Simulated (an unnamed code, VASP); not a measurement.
WS2: VASP beside the unnamed code

```
W S
1.0
     3.15379    0.00000    0.00000
    -1.57689    2.73126    0.00000
     0.00000    0.00000   12.14329
W S
2 4
Direct
  0.33333 0.66667 0.25000
  0.66667 0.33333 0.75000
  0.33333 0.66667 0.62031
  0.66667 0.33333 0.12031
  0.33333 0.66667 0.87969
  0.66667 0.33333 0.37969
```

Alike in both runs: task single point; functional PBEsol; k mesh 12 × 12 × 4; occupations gaussian, width 0.02 eV; no spin polarisation.

|  | VASP | unnamed code |
| --- | --- | --- |
| version | VASP 6.6.1 | unnamed code |
| potentials or method | VASP PAW PBE potentials, release 64 (W_sv, S) | scalar-relativistic, plane waves, PAW |
| plane-wave cutoff (eV) | 520 | 420 |
| valence electrons in the cell | 52 | 52 |

VASP gave:

- gap on the k mesh at the Fermi level (eV): 0.86
- least direct gap on the mesh (eV): 1.82
- pressure (GPa): -1.0
- traceless stress, the component that is largest in VASP (GPa): 0.36
- rms of the force components (eV/Å): 0.115

Task: What did the unnamed code give for the same quantities?

Result: gap on the k mesh at the Fermi level (eV): 0.84; least direct gap on the mesh (eV): 1.82; pressure (GPa): -1.2; traceless stress, the component that is largest in VASP (GPa): 0.33; rms of the force components (eV/Å): 0.124.

VASP's potentials were made for PBE, not for PBEsol. Atom by atom the forces differ by 0.009 eV/Å (rms over components). With one functional, cell and mesh, what is left measures potentials, basis and numerics.

Neither program's run includes spin-orbit coupling.

Cost of the runs:

|  | VASP | unnamed code |
| --- | --- | --- |
| wall time | not given | 53 s |
| run on | 1 core | 2 threads |
| processor | Intel Xeon Platinum 8488C (Sapphire Rapids) | Arm Neoverse V1 |
| launch command | `mpirun -np 1 vasp_std > vasp.out` | `dft run input.yaml --threads 2 --pin off --max-ram 5120MiB --backend cpu --events-out ev --progress --plain --runs-dir out` |

Each time is that of a single run on a shared host, so it is rough. A time includes anything else that the run computed. The unnamed code was a development build.
